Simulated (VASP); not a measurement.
# AlN in VASP: single point with PBE+D3(BJ)

Aim: the single point of AlN with PBE+D3(BJ).

Everything below comes from runs of VASP 6.6.1. Logs are shortened: lines on timing, memory, paths and dates and some standing lists are left out, and cuts for length are marked.

### 1 The cell of the first run

The cell holds a slab with vacuum, 4 atoms: a = 3.121 Å, b = 3.121 Å, c = 17.500 Å, α = 90.00°, β = 90.00°, γ = 120.00°.

### 2 Single point, PBE+D3(BJ)

File INCAR:

```
SYSTEM = AlN
PREC = Accurate
ENCUT = 520
EDIFF = 1E-6
ISMEAR = 0
SIGMA = 0.05
LREAL = .FALSE.
LASPH = .TRUE.
NELM = 120
ALGO = Normal
ISIF = 2
LWAVE = .FALSE.
LCHARG = .FALSE.
LDIPOL = .TRUE.
IDIPOL = 3
DIPOL = 0.5 0.5 0.371
GGA = PE
IVDW = 12
NBANDS = 16
GGA_COMPAT = .FALSE.
NELMDL = -8
```

File KPOINTS:

```
Automatic mesh
0
G
  9 9 1
  0 0 0
```

File POSCAR:

```
AlN
1.0
    3.1210850460      0.0000000000      0.0000000000
   -1.5605425230      2.7029389372      0.0000000000
    0.0000000000      0.0000000000     17.5000000000
Al N
2 2
Direct
    0.3333333333      0.6666666667      0.2571428571
    0.6666666667      1.3333333333      0.4857142857
    0.6666666667      0.3333333333      0.2571428571
    1.0000000000      1.0000000000      0.4857142857
```

Potentials or basis: VASP PAW PBE potentials, release 64 (Al, N).

Started as:

```sh
> cat potpaw_PBE.64/Al/POTCAR potpaw_PBE.64/N/POTCAR > POTCAR
> mpirun -np 1 vasp_std > vasp.out
```

OUTCAR:

```text
SYSTEM = AlN
   PREC = Accurate
   ENCUT = 520
   EDIFF = 1E-6
   ISMEAR = 0
   LREAL = .FALSE.
   LASPH = .TRUE.
   NELM = 120
   ISIF = 2
   GGA = PE
   IVDW = 12
   NELMDL = -8
 IVDW          = 12

 ion  position               nearest neighbor table
   1  0.333  0.667  0.257-   3 1.80   3 1.80   3 1.80
   2  0.667  0.333  0.486-   4 1.80   4 1.80   4 1.80
   3  0.667  0.333  0.257-   1 1.80   1 1.80   1 1.80
   4  0.000  0.000  0.486-   2 1.80   2 1.80   2 1.80

  LATTYP: Found a hexagonal cell.
 ALAT       =     3.1210850460
 C/A-ratio  =     5.6070243976

  Lattice vectors:

 A1 = (   3.1210850460,   0.0000000000,   0.0000000000)
 A2 = (  -1.5605425230,   2.7029389372,   0.0000000000)
 A3 = (   0.0000000000,   0.0000000000,  17.5000000000)

Analysis of symmetry for initial positions (statically):
=====================================================================
 Subroutine PRICEL returns:
 Original cell was already a primitive cell.

 Routine SETGRP: Setting up the symmetry group for a
 hexagonal supercell.

 Subroutine GETGRP returns: Found  6 space group operations
 (whereof  6 operations were pure point group operations)
 out of a pool of 24 trial point group operations.

The static configuration has the point symmetry C_3v.

Analysis of symmetry for dynamics (positions and initial velocities):
=====================================================================
 Subroutine PRICEL returns:
 Original cell was already a primitive cell.

 Routine SETGRP: Setting up the symmetry group for a
 hexagonal supercell.

 Subroutine GETGRP returns: Found  6 space group operations
 (whereof  6 operations were pure point group operations)
 out of a pool of 24 trial point group operations.

The dynamic configuration has the point symmetry C_3v.

 Subroutine INISYM returns: Found  6 space group operations
 (whereof  6 operations are pure point group operations),
 and found     1 'primitive' translations

----------------------------------------------------------------------------------------

                                     Primitive cell

  volume of cell :     147.6318

  direct lattice vectors                    reciprocal lattice vectors
     3.121085046  0.000000000  0.000000000     0.320401394  0.184983831  0.000000000
    -1.560542523  2.702938937  0.000000000     0.000000000  0.369967662  0.000000000
     0.000000000  0.000000000 17.500000000     0.000000000  0.000000000  0.057142857

  length of vectors
     3.121085046  3.121085046 17.500000000     0.369967662  0.369967662  0.057142857

  position of ions in fractional coordinates (direct lattice)
     0.333333333  0.666666667  0.257142857
     0.666666667  0.333333333  0.485714286
     0.666666667  0.333333333  0.257142857
     0.000000000  0.000000000  0.485714286

  ion indices of the primitive-cell ions
   primitive index   ion index
                 1           1
                 2           2
                 3           3
                 4           4

----------------------------------------------------------------------------------------

 KPOINTS: Automatic mesh

Automatic generation of k-mesh.
 Grid dimensions read from file:
 generate k-points for:    9    9    1

 Generating k-lattice:

  Cartesian coordinates                     Fractional coordinates (reciprocal lattice)
     0.035600155  0.020553759  0.000000000     0.111111111 -0.000000000  0.000000000
     0.000000000  0.041107518  0.000000000     0.000000000  0.111111111  0.000000000
     0.000000000  0.000000000  0.057142857     0.000000000  0.000000000  1.000000000

  Length of vectors
     0.041107518  0.041107518  0.057142857

  Shift w.r.t. Gamma in fractional coordinates (k-lattice)
     0.000000000  0.000000000  0.000000000

 Subroutine IBZKPT returns following result:
 ===========================================

 Found     12 irreducible k-points:

 Following reciprocal coordinates:
            Coordinates               Weight
  0.000000  0.000000  0.000000      1.000000
  0.111111 -0.000000  0.000000      6.000000
  0.222222 -0.000000  0.000000      6.000000
  0.333333  0.000000  0.000000      6.000000
  0.444444 -0.000000  0.000000      6.000000
  0.111111  0.111111  0.000000      6.000000
  0.222222  0.111111  0.000000     12.000000
  0.333333  0.111111  0.000000     12.000000
  0.444444  0.111111  0.000000      6.000000
  0.222222  0.222222  0.000000      6.000000
  0.333333  0.222222  0.000000     12.000000
  0.333333  0.333333  0.000000      2.000000
   k-points           NKPTS =     12   k-points in BZ     NKDIM =     12   number of bands    NBANDS=     16
   number of dos      NEDOS =    301   number of ions     NIONS =      4
   total plane-waves  NPLWV =  80640
   dimension x,y,z NGX =    24 NGY =   24 NGZ =  140
   dimension x,y,z NGXF=    48 NGYF=   48 NGZF=  280
   ions per type =               2   2
   NGX,Y,Z   is equivalent  to a cutoff of  12.78, 12.78, 13.30 a.u.
   NGXF,Y,Z  is equivalent  to a cutoff of  25.57, 25.57, 26.60 a.u.
 SYSTEM =  AlN
   PREC   = accura    normal or accurate (medium, high low for compatibility)
   ISTART =      0    job   : 0-new  1-cont  2-samecut
   ICHARG =      2    charge: 1-file 2-atom 10-const
   ISPIN  =      1    spin polarized calculation?
   LNONCOLLINEAR =      F non collinear calculations
   LSORBIT =      F    spin-orbit coupling
   LASPH  =      T    aspherical Exc in radial PAW
   ENCUT  =  520.0 eV  38.22 Ry    6.18 a.u.   5.80  5.80 32.54*2*pi/ulx,y,z
   NELM   =    120;   NELMIN=  2; NELMDL= -8     # of ELM steps
   EDIFF  = 0.1E-05   stopping-criterion for ELM
   LREAL  =      F    real-space projection
   EDIFFG = 0.1E-04   stopping-criterion for IOM
   NSW    =      0    number of steps for IOM
   IBRION =     -1    ionic relax: 0-MD 1-quasi-New 2-CG
   NFREE  =      0    steps in history (QN), initial steepest desc. (CG)
   ISIF   =      2    stress and relaxation
   ISYM   =      2    0-nonsym 1-usesym 2-fastsym
   POTIM  = 0.5000    time-step for ionic-motion
   TEBEG  =    0.0;   TEEND  =   0.0 temperature during run
   PSTRESS=    0.0 pullay stress
   NELECT =      16.0000    total number of electrons
   NUPDOWN=      -1.0000    fix difference up-down
   EMIN   =  10.00;   EMAX   =-10.00  energy-range for DOS
   EFERMI =   0.00;   METHOD = LEGACY
   ISMEAR =     0;   SIGMA  =   0.05  broadening in eV -4-tet -1-fermi 0-gaus
   EFERMI_NEDOS =   21; number of points for ismear=-14 and -15
   IALGO  =     38    algorithm
   IMIX   =      4    mixing-type and parameters
     AMIX     =   0.40;   BMIX     =  1.00
     AMIX_MAG =   1.60;   BMIX_MAG =  1.00
  volume/ion in A,a.u.               =      36.91       249.07
  Fermi-wavevector in a.u.,A,eV,Ry     =   0.780527  1.474983  8.288984  0.609223
  Thomas-Fermi vector in A             =   1.883857
   LORBIT       =      0    0 simple, 1 ext, 2 COOP (PROOUT), +10 PAW based schemes
   GGA     = PE    functional components
   LHFCALC =     F    Hartree Fock is set to
   AEXX    =    0.0000 exact exchange contribution
   IVDW    =    12    specifies the selected vdW correction
   LEPSILON=     F    determine dielectric tensor
   LRPA    =     F    only Hartree local field effects (RPA)
 non-spin polarized calculation
 Gauss-broadening in eV      SIGMA  =   0.05
  energy-cutoff  :      520.00
  volume of cell :      147.63
 maximum number of plane-waves:      4006
 NGX is ok and might be reduce to    24
   NGX = 11   NGY = 11   NGZ = 65

 dipolmoment           0.000000      0.000000     -0.000033 electrons x Angstroem

 number of electron      15.9999999 magnetization

 dipolmoment           0.000000      0.000000      0.004069 electrons x Angstroem

 Free energy of the ion-electron system (eV)
  ---------------------------------------------------
  ext. energy  EPLUGINS =         0.00000000
  ---------------------------------------------------
  free energy    TOTEN  =       -27.77053249 eV

  energy without entropy =      -27.77053249  energy(sigma->0) =      -27.77053249

 E-fermi :  -1.8417     XC(G=0):  -4.2932

 val. band max:       -2.0687065559   @ k =   0.3333   0.3333   0.0000
 cond. band min:       0.4405268526   @ k =   0.0000   0.0000   0.0000
 fundamental gap:      2.5092334084
 Fermi energy:        -1.8417415207

 k-point     1 :       0.0000    0.0000    0.0000
  band No.  band energies     occupation
      1     -15.8494      2.00000
      2     -15.7514      2.00000
      3      -4.7660      2.00000
      4      -3.9958      2.00000
      5      -2.8518      2.00000
      6      -2.8518      2.00000
[... 8 lines left out ...]
     15       6.0372      0.00000
     16       8.1383      0.00000

 k-point     2 :       0.1111   -0.0000    0.0000
  band No.  band energies     occupation
      1     -15.7168      2.00000
      2     -15.6200      2.00000
      3      -4.5908      2.00000
      4      -3.8544      2.00000
      5      -3.4852      2.00000
      6      -3.3976      2.00000
[... 8 lines left out ...]
     15       6.2118      0.00000
     16       8.2645      0.00000

 k-point     3 :       0.2222   -0.0000    0.0000
  band No.  band energies     occupation
      1     -15.3527      2.00000
      2     -15.2592      2.00000
      3      -4.8154      2.00000
      4      -4.7231      2.00000
      5      -4.0539      2.00000
      6      -3.3896      2.00000
[... 8 lines left out ...]
     15       6.6074      0.00000
     16       7.4589      0.00000
[... 134 lines left out ...]
 k-point    11 :       0.3333    0.2222    0.0000
  band No.  band energies     occupation
      1     -14.3556      2.00000
      2     -14.2721      2.00000
      3      -6.4354      2.00000
      4      -6.3440      2.00000
      5      -4.9125      2.00000
      6      -4.8269      2.00000
[... 8 lines left out ...]
     15       7.0182      0.00000
     16       7.8026      0.00000

 k-point    12 :       0.3333    0.3333    0.0000
  band No.  band energies     occupation
      1     -14.2552      2.00000
      2     -14.1724      2.00000
      3      -5.9824      2.00000
      4      -5.8967      2.00000
      5      -5.7520      2.00000
      6      -5.6708      2.00000
[... 8 lines left out ...]
     15       7.0126      0.00000
     16       7.9354      0.00000

------------------------ aborting loop because EDIFF is reached ----------------------------------------

 vacuum level on the upper side and lower side of the slab       (xc-potential included)        -0.096        -0.167

 Edisp (eV)   -0.49368

 E8    (eV) :    -0.1974

  FORCE on cell =-STRESS in cart. coord.  units (eV):
  Direction    XX          YY          ZZ          XY          YZ          ZX
  --------------------------------------------------------------------------------------
  -------------------------------------------------------------------------------------
  Total      -0.05697    -0.05697    -0.58076    -0.00000     0.00000     0.00000
  in kB      -0.61832    -0.61832    -6.30269    -0.00000     0.00000     0.00000
  external pressure =       -2.51 kB  Pullay stress =        0.00 kB

 VOLUME and BASIS-vectors are now :
 -----------------------------------------------------------------------------
  energy-cutoff  :      520.00
  volume of cell :      147.63
      direct lattice vectors                 reciprocal lattice vectors
     3.121085046  0.000000000  0.000000000     0.320401394  0.184983831  0.000000000
    -1.560542523  2.702938937  0.000000000     0.000000000  0.369967662  0.000000000
     0.000000000  0.000000000 17.500000000     0.000000000  0.000000000  0.057142857

 POSITION                                       TOTAL-FORCE (eV/Angst)
 -----------------------------------------------------------------------------------
     -0.00000      1.80196      4.50000         0.000000      0.000000      0.135477
      1.56054      0.90098      8.50000        -0.000000      0.000000     -0.149683
      1.56054      0.90098      4.50000        -0.000000     -0.000000      0.001911
      0.00000      0.00000      8.50000         0.000000     -0.000000      0.012295
 -----------------------------------------------------------------------------------
    total drift:                               -0.000001      0.000001     -0.000115

  FREE ENERGIE OF THE ION-ELECTRON SYSTEM (eV)
  ---------------------------------------------------
  free  energy   TOTEN  =       -28.2642088634 eV

  energy  without entropy=      -28.2642088634  energy(sigma->0) =      -28.26420886

 vacuum level on the upper side and lower side of the slab         3.178         3.143
```

It took 42 s on 1 thread of Intel Xeon 8481C, shared host; peak memory 0.27 GiB.

What came out:

```yaml
Free_energy: -28.2642 eV
Largest_force: 0.150 eV/Å
Band_gap_on_the_k_mesh: 2.51 eV (least direct gap 3.21 eV)
Dispersion_energy_per_atom: -0.123 eV
```

Forces in eV/Å, atoms in the order of the input:
```
Al   0.000  0.000  0.135
Al   0.000  0.000 -0.150
N    0.000  0.000  0.002
N    0.000  0.000  0.012
```

Levels at points of the mesh, in eV from the valence-band top:
```
           k point  band 5  band 6  band 7  band 8  band 9  band 10  band 11  band 12
(0.00, 0.00, 0.00)   -0.78   -0.78   -0.70   -0.70    2.51     3.76     4.98     5.90
```
